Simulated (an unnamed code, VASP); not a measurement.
**InTe3: VASP beside the unnamed code**

```xyz
8
Lattice="6.7226 0.0000 0.0000 -3.3613 5.8220 0.0000 0.0000 0.0000 6.1643" Properties=species:S:1:pos:R:3 pbc="T T T"
In    0.0000    3.8813    1.5411
In    3.3613    1.9407    4.6232
Te    3.3613    3.7761    1.5411
Te   -1.5895    4.7990    4.6232
Te    1.7718    1.0229    1.5411
Te    0.0000    2.0459    4.6232
Te    4.9508    1.0229    1.5411
Te    1.5895    4.7990    4.6232
```

Alike in both runs: functional PBE; k mesh 6 × 6 × 8; occupations gaussian, width 0.1 eV; no spin polarisation.

The unnamed code relaxed the structure, and its values are those at the end. VASP's run is a single point on that final structure, the one shown.

|  | VASP | unnamed code |
| --- | --- | --- |
| version | VASP 6.6.1 | unnamed code |
| potentials or method | VASP PAW PBE potentials, release 64 (In_d, Te) | scalar-relativistic, plane waves, PAW |
| plane-wave cutoff (eV) | 520 | 420 |
| valence electrons in the cell | 62 | 122 |

|  | VASP | unnamed code | unnamed code less VASP |
| --- | --- | --- | --- |
| gap on the k mesh at the Fermi level (eV) | none | none | - |
| pressure (GPa) | 0.0 | 0.0 | +0.05 |

A gap of «none» marks a metal or a gap that the smearing closes. VASP's potentials hold 62 valence electrons a cell and the unnamed code's 122, so a difference there can come from the potentials and not from the codes.

Neither program's run includes spin-orbit coupling.

Cost of the runs:

- unnamed code: 205 s of wall time on 1 thread of an AMD EPYC 9R45 (Zen 5), started by `dft run input.yaml --threads 1 --pin off --max-ram 2560MiB --backend cpu --events-out ev --progress --plain --runs-dir out`.

Each run was timed once on a host shared with other jobs, which can slow it. The unnamed code's time covers its whole relaxation, of 14 steps. The unnamed code was a development build.
